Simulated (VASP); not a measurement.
MoSeS (v_n3.pb), 3 atoms in the cell. The cell holds a slab with vacuum, 3 atoms: a = 3.176 Å, b = 3.176 Å, c = 25.129 Å, α = 90.00°, β = 90.00°, γ = 120.00°. 

```yaml
Program: VASP 6.6.1
Task: single point
Functional: PBEsol
Dispersion: D3(BJ)
Potentials_or_basis: VASP PAW PBE potentials, release 64 (S, Mo_sv, Se)
Cutoff: 400 eV
k_mesh: 12 × 12 × 1
Occupations: gaussian, width 0.04 eV
Spin: no spin polarisation
Dipole_correction: yes
Further_INCAR_settings: ALGO = Normal; EDIFF = 1e-06; NBANDS = 20; NELMDL = -8
```

Potentials or basis: VASP PAW PBE potentials, release 64 (S, Mo_sv, Se).

Run with:

```console
$ cat potpaw_PBE.64/S/POTCAR potpaw_PBE.64/Mo_sv/POTCAR potpaw_PBE.64/Se/POTCAR > POTCAR
$ mpirun -np 1 vasp_std > vasp.out
```

Hardware: 1 thread of Intel(R) Xeon(R) Platinum 8488C (Sapphire Rapids), on a shared host.

Problem. How long does it take, and how much memory?

Solution. Run time: 69 s on 1 thread of Intel(R) Xeon(R) Platinum 8488C (Sapphire Rapids) (shared host), peak memory 0.31 GiB. Counts: scf iterations 26, k points 19.
